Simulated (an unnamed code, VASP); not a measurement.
# Two plane-wave programs on InSe

```
In Se
1.0
     4.04336    0.00000    0.00000
    -2.02168    3.50165    0.00000
     0.00000    0.00000   16.76004
In Se
4 4
Direct
  0.33333 0.66667 0.16651
  0.66667 0.33333 0.66651
  0.33333 0.66667 0.33349
  0.66667 0.33333 0.83349
  0.33333 0.66667 0.59023
  0.66667 0.33333 0.09023
  0.33333 0.66667 0.90977
  0.66667 0.33333 0.40977
```

Alike in both runs: task relaxation of cell and atoms; functional PBE; dispersion D3(BJ); k mesh 12 × 12 × 2; occupations gaussian, width 0.02 eV; no spin polarisation.

```csv
,VASP,unnamed code
version,VASP 6.6.1,unnamed code
potentials or method,"VASP PAW PBE potentials, release 64 (In_d, Se)","scalar-relativistic, plane waves, PAW"
plane-wave cutoff (eV),600,600
valence electrons in the cell,76,116
```

```csv
,VASP,unnamed code,unnamed code less VASP
"gap on the k mesh at the Fermi level, each at its own relaxed structure (eV)",0.36,0.37,+0.006
relaxed volume (Å³/atom),29.54,29.49,-0.043
relaxed length of the cell vector where the two differ most in proportion (Å),16.782,16.762,-0.0199
```

VASP's potentials hold 76 valence electrons a cell and the unnamed code's 116, so a difference there can come from the potentials and not from the codes.

Cost of the runs:

- unnamed code: 68 s of wall time on 4 threads of an Intel Xeon Platinum 8488C (Sapphire Rapids), started by `dft run input.yaml --threads 4 --pin off --max-ram 10240MiB --backend cpu --events-out ev --progress --plain --runs-dir out`.

Each time is that of a single run on a shared host, so it is rough. The unnamed code's time covers its whole relaxation, of 5 steps. The unnamed code was a development build. These times show the scale of the cost.
